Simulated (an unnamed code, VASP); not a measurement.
## One calculation of Te, two programs

Contents of INCAR:

```
SYSTEM = Te
ALGO     = Normal         ! electronic algorithm
EDIFF    = 1E-7           ! SCF threshold, eV
ENCUT    = 520            ! plane-wave cutoff, eV
GGA      = CA             ! functional
ISIF     = 2              ! what is computed and relaxed
ISMEAR   = -1             ! smearing method
LASPH    = .TRUE.         ! aspherical terms in the spheres
LCHARG   = .FALSE.        ! write CHGCAR
LREAL    = .FALSE.        ! projectors in reciprocal space
LWAVE    = .FALSE.        ! write WAVECAR
NBANDS   = 16             ! bands
NELM     = 60             ! most SCF steps
PREC     = Accurate       ! precision mode
SIGMA    = 0.05           ! smearing width, eV
```

The input KPOINTS:

```
k-points
0
G
  7 7 5
  0 0 0
```

File POSCAR:

```
Te
1.0
    3.8705621598     -2.1764716655      0.0000000000
    3.8705621598      2.1764716655      0.0000000000
   -0.0955316789      0.0000000000      6.0547324433
Te
3
Direct
    0.0000000000      0.0000000000      0.0000000000
    0.3094466100      0.3094466100      0.3388094900
    0.6905533900      0.6905533900      0.6611905100
```

File input.yaml:

```yaml
crystal:
  lattice:
    - [3.8705621598, -2.1764716655, 0.0]
    - [3.8705621598, 2.1764716655, 0.0]
    - [-0.0955316789, 0.0, 6.0547324433]
  atoms:
    - { symbol: Te, position: [0.0, 0.0, 0.0] }
    - { symbol: Te, position: [0.30944661, 0.30944661, 0.33880949] }
    - { symbol: Te, position: [0.69055339, 0.69055339, 0.66119051] }
kpoints:
  mp_grid: { grid: [7, 7, 5] }
scf:
  occupations: { method: fermi_dirac, width: 0.05 }
hamiltonian:
  xc: lda
  pseudopotentials: { kind: all_electron, lapw: { basis_error: 0.002 } }
output:
  forces: true
  stress: true
  eigenvalues: true
```

Change from the starting cell: volume scaled by 1.04.

Alike in both runs: task single point; functional LDA; k mesh 7 × 7 × 5; occupations fermi-dirac, width 0.05 eV; no spin polarisation.

|  | VASP | unnamed code |
| --- | --- | --- |
| version | VASP 6.6.1 | unnamed code |
| potentials or method | VASP PAW LDA potentials, release 64 (Te), cutoff 520 eV | all-electron LAPW, scalar-relativistic |

|  | VASP | unnamed code | unnamed code less VASP |
| --- | --- | --- | --- |
| pressure (GPa) | -4.4 | -4.4 | -0.03 |
| traceless stress, the component that is largest in VASP (GPa) | -0.68 | -0.70 | -0.020 |
| rms of the force components (eV/Å) | 0.011 | 0.017 | +0.0067 |

LDA's correlation is that of Perdew and Zunger in VASP and of Perdew and Wang (1992) in the unnamed code. Atom by atom the forces differ by 0.007 eV/Å (rms over components). The unnamed code ran all-electron here, and VASP with PAW potentials.

Neither program's run includes spin-orbit coupling.

How long it took:

- unnamed code: 14 s of wall time on 2 threads of an Arm Neoverse V2, started by `dft run input.yaml --threads 2 --pin off --max-ram 8192MiB --backend cpu --events-out ev --progress --plain --runs-dir out`.

Each run was timed once on a shared host, so it is rough. A run may also have computed things that aren't shown. The unnamed code was a development build. These times show the scale of the cost.
